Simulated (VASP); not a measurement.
Write the native input for VASP 6.6.1 that does the following.

| Item | Value |
| --- | --- |
| Task | single point |
| Functional | PBE |
| Dispersion | D3(BJ) |
| Potentials or basis | VASP PAW PBE potentials, release 64 (Ti_sv, C) |
| Cutoff | 600 eV |
| k mesh | 16 × 16 × 16 |
| Occupations | gaussian, width 0.1 eV |
| Spin | no spin polarisation |
| Dipole correction | no |
| Further INCAR settings | ALGO = Normal; EDIFF = 1e-06; NBANDS = 15 |

The structure of TiC lies in POSCAR:

```
TiC
1.0
    0.0000000000      2.1453566588      2.1453566588
    2.1453566588      0.0000000000      2.1453566588
    2.1453566588      2.1453566588      0.0000000000
Ti C
1 1
Direct
    0.0000000000      0.0000000000      0.0000000000
    0.5000000000      0.5000000000      0.5000000000
```

These files were run (other wordings do the same):

INCAR

```
SYSTEM = TiC
PREC = Accurate
ENCUT = 600
EDIFF = 1E-6
ISMEAR = 0
SIGMA = 0.1
LREAL = .FALSE.
LASPH = .TRUE.
NELM = 120
ALGO = Normal
ISIF = 2
LWAVE = .FALSE.
LCHARG = .FALSE.
GGA = PE
IVDW = 12
NBANDS = 15
GGA_COMPAT = .FALSE.
```

KPOINTS

```
regular mesh
0
G
  16 16 16
  0 0 0
```

Potentials or basis: VASP PAW PBE potentials, release 64 (Ti_sv, C).

Run with:

```console
$ cat potpaw_PBE.64/Ti_sv/POTCAR potpaw_PBE.64/C/POTCAR > POTCAR
$ mpirun -np 1 vasp_std > vasp.out
```

It gave:

- Pressure: 0.2 GPa
- Band gap on the k mesh: zero (bands 8 and 9 overlap by 1.11 eV)
- Dispersion energy per atom: -0.459 eV

Run time: 28 s on 1 thread of Intel(R) Xeon(R) Processor (Emerald Rapids), on a shared host, peak memory 0.19 GiB.
